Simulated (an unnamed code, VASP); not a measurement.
**One calculation of BP, two programs**

```
B P
1.0
    -2.24422    0.03507   -2.25501
    -2.21454   -2.24673    0.00539
    -4.43172    2.24399    2.16323
B P
2 2
Direct
  0.49993 0.49805 0.48477
  0.02279 0.99239 0.00427
  0.60385 0.63900 0.12889
  0.12342 0.12056 0.63208
```

Change from the starting cell: cell x2, atoms moved at random (sigma 0.05 Å) and cell strained at random (1.5 %), then relaxed without symmetry.

Alike in both runs: task relaxation of cell and atoms; functional PBE; k mesh 6 × 6 × 6; occupations gaussian, width 0.1 eV; no spin polarisation.

```csv
,VASP,unnamed code
version,VASP 6.6.1,unnamed code
potentials or method,"VASP PAW PBE potentials, release 64 (B, P), cutoff 600 eV","scalar-relativistic, plane waves, PAW"
valence electrons in the cell,16,16
```

|  | VASP | unnamed code | unnamed code less VASP |
| --- | --- | --- | --- |
| gap on the k mesh at the Fermi level, each at its own relaxed structure (eV) | 1.33 | 1.34 | +0.008 |
| relaxed volume (Å³/atom) | 11.75 | 11.76 | +0.007 |
| relaxed cell length with the largest relative difference (Å) | 3.216 | 3.217 | +0.0010 |

Run times:

- unnamed code: 15 s of wall time on 1 thread of an AMD EPYC 9R45 (Zen 5), started by `dft run input.yaml --threads 1 --pin off --max-ram 2560MiB --backend cpu --events-out ev --progress --plain --runs-dir out`.

Each time is that of a single run on a shared host, so it is rough. The unnamed code's time covers its whole relaxation, of 5 steps. The unnamed code was a development build. These times show the scale of the cost.
